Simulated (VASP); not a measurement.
# BN (P6_3mc) in VASP: a series of runs

BN is run at these levels: PBE; tasks: single point.

All numbers are computed with VASP 6.6.1; they aren't measurements. Logs are shortened: lines on timing, memory, paths and dates and some standing lists are left out, and cuts for length are marked.

## (1) The cell of the first run

It takes space group P6_3mc (No. 186, hexagonal). The conventional cell has a = 2.631 Å, b = 2.631 Å, c = 4.288 Å, α = 90.00°, β = 90.00°, γ = 120.00°. B (site symmetry 3m) has 4 N at 1.61 Å within 2.1 Å. N (site symmetry 3m) has 4 B at 1.61 Å within 2.1 Å.

## (2) Single point, PBE

File INCAR:

```
PREC = Accurate
ENCUT = 600
EDIFF = 1E-6
ISMEAR = -1
SIGMA = 0.05
LREAL = F
LASPH = T
NELM = 120
ALGO = Normal
ISIF = 2
LWAVE = F
LCHARG = F
GGA = PE
NBANDS = 16
GGA_COMPAT = F
```

File KPOINTS:

```
Automatic mesh
0
Gamma
  12 12 6
```

File POSCAR:

```
BN
1.0
    2.6312174989      0.0000000000      0.0000000000
   -1.3156087494      2.2787011969      0.0000000000
    0.0000000000      0.0000000000      4.2878822532
B N
2 2
Direct
    0.6666666667      0.3333333333      0.9998058547
    0.3333333333      0.6666666667      0.4998058547
    0.6666666667      0.3333333333      0.6251941453
    0.3333333333      0.6666666667      0.1251941453
```

Potentials or basis: VASP PAW PBE potentials, release 64 (B, N).

Started as:

```
$ cat potpaw_PBE.64/B/POTCAR potpaw_PBE.64/N/POTCAR > POTCAR
$ mpirun -np 1 vasp_std > vasp.out
```

OUTCAR:

```text
PREC = Accurate
   ENCUT = 600
   EDIFF = 1E-6
   ISMEAR = -1
   LREAL = F
   LASPH = T
   NELM = 120
   ISIF = 2
   GGA = PE

 ion  position               nearest neighbor table
   1  0.667  0.333  1.000-   3 1.61   4 1.61   4 1.61   4 1.61
   2  0.333  0.667  0.500-   4 1.61   3 1.61   3 1.61   3 1.61
   3  0.667  0.333  0.625-   1 1.61   2 1.61   2 1.61   2 1.61
   4  0.333  0.667  0.125-   2 1.61   1 1.61   1 1.61   1 1.61

  LATTYP: Found a hexagonal cell.
 ALAT       =     2.6312174989
 C/A-ratio  =     1.6296190851

  Lattice vectors:

 A1 = (   2.6312174989,   0.0000000000,   0.0000000000)
 A2 = (  -1.3156087494,   2.2787011969,   0.0000000000)
 A3 = (   0.0000000000,   0.0000000000,   4.2878822532)

Analysis of symmetry for initial positions (statically):
=====================================================================
 Subroutine PRICEL returns:
 Original cell was already a primitive cell.

 Routine SETGRP: Setting up the symmetry group for a
 hexagonal supercell.

 Subroutine GETGRP returns: Found 12 space group operations
 (whereof  6 operations were pure point group operations)
 out of a pool of 24 trial point group operations.

The static configuration has the point symmetry C_3v.
 The point group associated with its full space group is C_6v.

Analysis of symmetry for dynamics (positions and initial velocities):
=====================================================================
 Subroutine PRICEL returns:
 Original cell was already a primitive cell.

 Routine SETGRP: Setting up the symmetry group for a
 hexagonal supercell.

 Subroutine GETGRP returns: Found 12 space group operations
 (whereof  6 operations were pure point group operations)
 out of a pool of 24 trial point group operations.

The dynamic configuration has the point symmetry C_3v.
 The point group associated with its full space group is C_6v.

 Subroutine INISYM returns: Found 12 space group operations
 (whereof  6 operations are pure point group operations),
 and found     1 'primitive' translations

----------------------------------------------------------------------------------------

                                     Primitive cell

  volume of cell :      25.7091

  direct lattice vectors                    reciprocal lattice vectors
     2.631217499  0.000000000  0.000000000     0.380052200  0.219423240  0.000000000
    -1.315608749  2.278701197  0.000000000     0.000000000  0.438846480  0.000000000
     0.000000000  0.000000000  4.287882253     0.000000000  0.000000000  0.233215359

  length of vectors
     2.631217499  2.631217499  4.287882253     0.438846480  0.438846480  0.233215359

  position of ions in fractional coordinates (direct lattice)
     0.666666667  0.333333333  0.999805855
     0.333333333  0.666666667  0.499805855
     0.666666667  0.333333333  0.625194145
     0.333333333  0.666666667  0.125194145

  ion indices of the primitive-cell ions
   primitive index   ion index
                 1           1
                 2           2
                 3           3
                 4           4

----------------------------------------------------------------------------------------

 KPOINTS: Automatic mesh

Automatic generation of k-mesh.
 Grid dimensions read from file:
 generate k-points for:   12   12    6

 Generating k-lattice:

  Cartesian coordinates                     Fractional coordinates (reciprocal lattice)
     0.031671017  0.018285270  0.000000000     0.083333333  0.000000000  0.000000000
     0.000000000  0.036570540  0.000000000     0.000000000  0.083333333  0.000000000
     0.000000000  0.000000000  0.038869227     0.000000000  0.000000000  0.166666667

  Length of vectors
     0.036570540  0.036570540  0.038869227

  Shift w.r.t. Gamma in fractional coordinates (k-lattice)
     0.000000000  0.000000000  0.000000000

 Subroutine IBZKPT returns following result:
 ===========================================

 Found     76 irreducible k-points:

 Following reciprocal coordinates:
            Coordinates               Weight
  0.000000  0.000000  0.000000      1.000000
  0.083333 -0.000000  0.000000      6.000000
  0.166667 -0.000000  0.000000      6.000000
  0.250000 -0.000000  0.000000      6.000000
  0.333333 -0.000000  0.000000      6.000000
  0.416667  0.000000  0.000000      6.000000
[... 16 lines left out ...]
  0.250000 -0.000000  0.166667     12.000000
  0.333333 -0.000000  0.166667     12.000000
 [... further k-points ...]
   k-points           NKPTS =     76   k-points in BZ     NKDIM =     76   number of bands    NBANDS=     16
   number of dos      NEDOS =    301   number of ions     NIONS =      4
   total plane-waves  NPLWV =  20736
   dimension x,y,z NGX =    24 NGY =   24 NGZ =   36
   dimension x,y,z NGXF=    48 NGYF=   48 NGZF=   72
   ions per type =               2   2
   NGX,Y,Z   is equivalent  to a cutoff of  15.16, 15.16, 13.96 a.u.
   NGXF,Y,Z  is equivalent  to a cutoff of  30.33, 30.33, 27.92 a.u.
 SYSTEM =  unknown system
   PREC   = accura    normal or accurate (medium, high low for compatibility)
   ISTART =      0    job   : 0-new  1-cont  2-samecut
   ICHARG =      2    charge: 1-file 2-atom 10-const
   ISPIN  =      1    spin polarized calculation?
   LNONCOLLINEAR =      F non collinear calculations
   LSORBIT =      F    spin-orbit coupling
   LASPH  =      T    aspherical Exc in radial PAW
   ENCUT  =  600.0 eV  44.10 Ry    6.64 a.u.   5.26  5.26  8.56*2*pi/ulx,y,z
   NELM   =    120;   NELMIN=  2; NELMDL= -5     # of ELM steps
   EDIFF  = 0.1E-05   stopping-criterion for ELM
   LREAL  =      F    real-space projection
   EDIFFG = 0.1E-04   stopping-criterion for IOM
   NSW    =      0    number of steps for IOM
   IBRION =     -1    ionic relax: 0-MD 1-quasi-New 2-CG
   NFREE  =      0    steps in history (QN), initial steepest desc. (CG)
   ISIF   =      2    stress and relaxation
   ISYM   =      2    0-nonsym 1-usesym 2-fastsym
   POTIM  = 0.5000    time-step for ionic-motion
   TEBEG  =    0.0;   TEEND  =   0.0 temperature during run
   PSTRESS=    0.0 pullay stress
   NELECT =      16.0000    total number of electrons
   NUPDOWN=      -1.0000    fix difference up-down
   EMIN   =  10.00;   EMAX   =-10.00  energy-range for DOS
   EFERMI =   0.00;   METHOD = LEGACY
   ISMEAR =    -1;   SIGMA  =   0.05  broadening in eV -4-tet -1-fermi 0-gaus
   EFERMI_NEDOS =   21; number of points for ismear=-14 and -15
   IALGO  =     38    algorithm
   IMIX   =      4    mixing-type and parameters
     AMIX     =   0.40;   BMIX     =  1.00
     AMIX_MAG =   1.60;   BMIX_MAG =  1.00
  volume/ion in A,a.u.               =       6.43        43.37
  Fermi-wavevector in a.u.,A,eV,Ry     =   1.397717  2.641302 26.580506  1.953612
  Thomas-Fermi vector in A             =   2.520946
   LORBIT       =      0    0 simple, 1 ext, 2 COOP (PROOUT), +10 PAW based schemes
   GGA     = PE    functional components
   LHFCALC =     F    Hartree Fock is set to
   AEXX    =    0.0000 exact exchange contribution
   IVDW    =     0    specifies the selected vdW correction
   LEPSILON=     F    determine dielectric tensor
   LRPA    =     F    only Hartree local field effects (RPA)
 non-spin polarized calculation
  energy-cutoff  :      600.00
  volume of cell :       25.71
 maximum number of plane-waves:       870
 NGX is ok and might be reduce to    24

 number of electron      15.9999999 magnetization

 Free energy of the ion-electron system (eV)
  ---------------------------------------------------
  ext. energy  EPLUGINS =         0.00000000
  ---------------------------------------------------
  free energy    TOTEN  =       -34.68925798 eV

  energy without entropy =      -34.68925798  energy(sigma->0) =      -34.68925798

 E-fermi :   7.4673     XC(G=0): -12.3993

 val. band max:        6.5297845941   @ k =   0.0000   0.0000   0.0000
 cond. band min:      11.8781796376   @ k =   0.3333   0.3333   0.0000
 fundamental gap:      5.3483950435
 Fermi energy:         7.4673454035

 k-point     1 :       0.0000    0.0000    0.0000
  band No.  band energies     occupation
      1     -12.9239      2.00000
      2      -9.0335      2.00000
      3      -3.5793      2.00000
      4       4.4769      2.00000
      5       4.4769      2.00000
      6       6.3244      2.00000
[... 8 lines left out ...]
     15      17.7876      0.00000
     16      21.8743      0.00000

 k-point     2 :       0.0833   -0.0000    0.0000
  band No.  band energies     occupation
      1     -12.7847      2.00000
      2      -8.9307      2.00000
      3      -3.4408      2.00000
      4       3.8251      2.00000
      5       4.2232      2.00000
      6       5.9715      2.00000
[... 8 lines left out ...]
     15      18.1818      0.00000
     16      21.6801      0.00000

 k-point     3 :       0.1667   -0.0000    0.0000
  band No.  band energies     occupation
      1     -12.3721      2.00000
      2      -8.6388      2.00000
      3      -3.0314      2.00000
      4       2.2735      2.00000
      5       3.6240      2.00000
      6       4.6356      2.00000
[... 8 lines left out ...]
     15      19.2101      0.00000
     16      21.1335      0.00000

 k-point     4 :       0.2500   -0.0000    0.0000
  band No.  band energies     occupation
      1     -11.7044      2.00000
      2      -8.2206      2.00000
      3      -2.3715      2.00000
      4       0.4585      2.00000
      5       2.9491      2.00000
      6       2.9858      2.00000
[... 8 lines left out ...]
     15      20.5431      0.00000
     16      20.9832      0.00000
[... 324 lines left out ...]
 k-point    22 :       0.1667   -0.0000    0.1667
  band No.  band energies     occupation
      1     -12.2168      2.00000
      2      -9.1141      2.00000
      3      -2.3121      2.00000
      4       2.4182      2.00000
      5       3.7504      2.00000
      6       4.1890      2.00000
[... 8 lines left out ...]
     15      18.9155      0.00000
     16      21.0211      0.00000

 k-point    23 :       0.2500   -0.0000    0.1667
  band No.  band energies     occupation
      1     -11.5544      2.00000
      2      -8.6387      2.00000
      3      -1.8093      2.00000
      4       0.6895      2.00000
      5       2.5518      2.00000
      6       3.0825      2.00000
[... 8 lines left out ...]
     15      20.2330      0.00000
     16      21.0252      0.00000

 k-point    24 :       0.3333   -0.0000    0.1667
  band No.  band energies     occupation
      1     -10.6859      2.00000
      2      -8.1461      2.00000
      3      -1.7345      2.00000
      4      -0.2863      2.00000
      5       0.9243      2.00000
      6       2.5165      2.00000
[... 8 lines left out ...]
     15      21.4874      0.00000
     16      21.6511      0.00000

 [... further k-points ...]

------------------------ aborting loop because EDIFF is reached ----------------------------------------

  FORCE on cell =-STRESS in cart. coord.  units (eV):
  Direction    XX          YY          ZZ          XY          YZ          ZX
  --------------------------------------------------------------------------------------
  -------------------------------------------------------------------------------------
  Total       -4.4636130     -4.4636130     -2.6515326     -0.0000000      0.0000000      0.0000000
  in kB     -278.1698989   -278.1698989   -165.2420492     -0.0000000      0.0000000      0.0000000
  external PRESSURE =    -240.5272823 kB  Pullay stress =       0.0000000 kB

 VOLUME and BASIS-vectors are now :
 -----------------------------------------------------------------------------
  energy-cutoff  :      600.00
  volume of cell :       25.71
      direct lattice vectors                 reciprocal lattice vectors
     2.631217499  0.000000000  0.000000000     0.380052200  0.219423240  0.000000000
    -1.315608749  2.278701197  0.000000000     0.000000000  0.438846480  0.000000000
     0.000000000  0.000000000  4.287882253     0.000000000  0.000000000  0.233215359

 POSITION                                       TOTAL-FORCE (eV/Angst)
 -----------------------------------------------------------------------------------
      1.31561      0.75957      4.28705         0.000000      0.000000      0.016392
     -0.00000      1.51913      2.14311         0.000000     -0.000000      0.016392
      1.31561      0.75957      2.68076         0.000000     -0.000000     -0.016392
     -0.00000      1.51913      0.53682        -0.000000      0.000000     -0.016392
 -----------------------------------------------------------------------------------
    total drift:                               -0.000000     -0.000000      0.000132

  FREE ENERGIE OF THE ION-ELECTRON SYSTEM (eV)
  ---------------------------------------------------
  free  energy   TOTEN  =       -34.6892579778 eV

  energy  without entropy=      -34.6892579778  energy(sigma->0) =      -34.68925798
```

Wall time 24 s (1 thread of Intel Xeon (Emerald Rapids), shared host); peak memory 0.16 GiB.

Results:

```
Free energy            : -34.6893 eV
Pressure               : -24.1 GPa
Largest force          : 0.016 eV/Å
Band gap on the k mesh : 5.35 eV (least direct gap 7.77 eV)
```

Forces in eV/Å, atoms in the order of the input:
```
B    0.000  0.000  0.016
B    0.000  0.000  0.016
N    0.000  0.000 -0.016
N    0.000  0.000 -0.016
```

Caveat: the stress differs along the axes, from -28 to -17 GPa. A k mesh can miss the band edges.

## (3) Single point, PBE

This run uses another cell than the first one, of 5.70 Å³/atom.

File INCAR:

```
SYSTEM = BN
ALGO = Normal ; EDIFF = 1E-6
ENCUT = 600 ; GGA = PE
GGA_COMPAT = .FALSE. ; ISIF = 2
ISMEAR = 0 ; ISYM = 0
LASPH = .TRUE. ; LCHARG = .FALSE.
LREAL = .FALSE. ; LWAVE = .FALSE.
NBANDS = 16 ; NELM = 120
PREC = Accurate ; SIGMA = 0.05
```

File KPOINTS:

```
Automatic mesh
0
Gamma
  12 12 6
  0.5 0.5 0.5
```

Changes to POSCAR since step 2:

```diff
@@ -2,4 +2,4 @@
 1.0
-    2.6312174989      0.0000000000      0.0000000000
-   -1.3156087494      2.2787011969      0.0000000000
+    2.4779426931      0.0000000000      0.0000000000
+   -1.2389713465      2.1459613213      0.0000000000
     0.0000000000      0.0000000000      4.2878822532
```

Potentials or basis: VASP PAW PBE potentials, release 64 (B, N).

Started as:

```
$ cat potpaw_PBE.64/B/POTCAR potpaw_PBE.64/N/POTCAR > POTCAR
$ mpirun -np 1 vasp_std > vasp.out
```

It took 7.9 min on 1 thread of Intel Xeon 8481C, shared host; peak memory 0.54 GiB.

Results (log left out):

| Quantity | Value |
| --- | --- |
| Free energy | -34.6746 eV |
| Pressure | 19.6 GPa |
| Largest force | 0.085 eV/Å |
| Band gap on the k mesh | 5.34 eV (least direct gap 7.62 eV) |

Forces on the atoms (eV/Å):
```
B    0.000  0.000 -0.085
B    0.000  0.000 -0.085
N    0.000  0.000  0.085
N    0.000  0.000  0.085
```

Stress tensor (GPa, compression positive):
```
 35.29   0.00   0.00
  0.00  35.29   0.00
  0.00   0.00 -11.68
```

Levels at points of the mesh, in eV from the valence-band top:
| k point | band 6 | band 7 | band 8 | band 9 | band 10 | band 11 |
| --- | --- | --- | --- | --- | --- | --- |
| (0.04, 0.04, 0.08) | -0.80 | -0.38 | -0.11 | 7.65 | 9.05 | 9.29 |

Caveat: the stress differs along the axes, from -12 to 35 GPa; a shifted mesh leaves out Γ, where band edges can lie.
